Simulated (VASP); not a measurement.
## MgIrCl6 (a cell with a defect): single point with PBEsol

The system is MgIrCl6 (a cell with a defect).

```
Cl Ir Mg
1.0
     6.24756   -0.11719    0.02381
     3.22591   -5.35275   -0.10479
     1.99307   -0.16546   -5.73052
Cl Ir Mg
6 1 1
Direct
  0.41122 0.63626 0.23195
  0.92607 0.70129 0.73551
  0.55800 0.35399 0.73387
  0.12110 0.33511 0.25017
  0.23127 0.98474 0.76801
  0.79384 0.95593 0.24676
  0.16255 0.66400 0.99891
  0.84327 0.33496 0.97936
```

```yaml
Program: VASP 6.6.1
Task: single point
Functional: PBEsol
Potentials_or_basis: VASP PAW PBE potentials, release 64 (Cl, Ir, Mg)
Cutoff: 520 eV
k_mesh: 3 × 3 × 3
Occupations: methfessel-paxton, width 0.15 eV
Spin: no spin polarisation
Dipole_correction: no
Further_INCAR_settings: ALGO = Normal; EDIFF = 1e-06; NBANDS = 36
```

| Quantity | Value |
| --- | --- |
| Pressure | -3.9 GPa |
| Largest force | 1.503 eV/Å |

Forces on the atoms (eV/Å):
```
Cl  -0.113  0.166  0.487
Cl   0.469  0.660 -1.266
Cl   0.053 -0.832 -1.175
Cl  -0.524 -0.509  0.940
Cl  -0.212  0.161 -0.134
Cl   0.194 -0.195  0.607
Ir   0.213  0.744  0.674
Mg  -0.079 -0.195 -0.133
```

Stress tensor (GPa, compression positive):
```
-3.90  0.15  0.66
 0.15 -3.09  0.16
 0.66  0.16 -4.77
```

Levels at points of the mesh, in eV from the Fermi level:
| k point | band 24 | band 25 | band 26 | band 27 | band 28 | band 29 |
| --- | --- | --- | --- | --- | --- | --- |
| (0.00, 0.00, 0.00) | -0.89 | -0.57 | -0.26 | -0.11 | 2.25 | 2.37 |

Run time: 56 s on 1 thread of AMD EPYC 9R45 96-Core Processor (Zen 5) (shared host), peak memory 0.33 GiB.

Caveat: the k points lie up to 0.41 Å⁻¹ apart; the PAW data sets were made with another functional, which shifts forces and pressure a little; spin-orbit coupling is left out, which moves the levels of the heavy elements; an odd number of electrons without spin polarisation forces a metal; a magnetic or distorted state may lie lower.
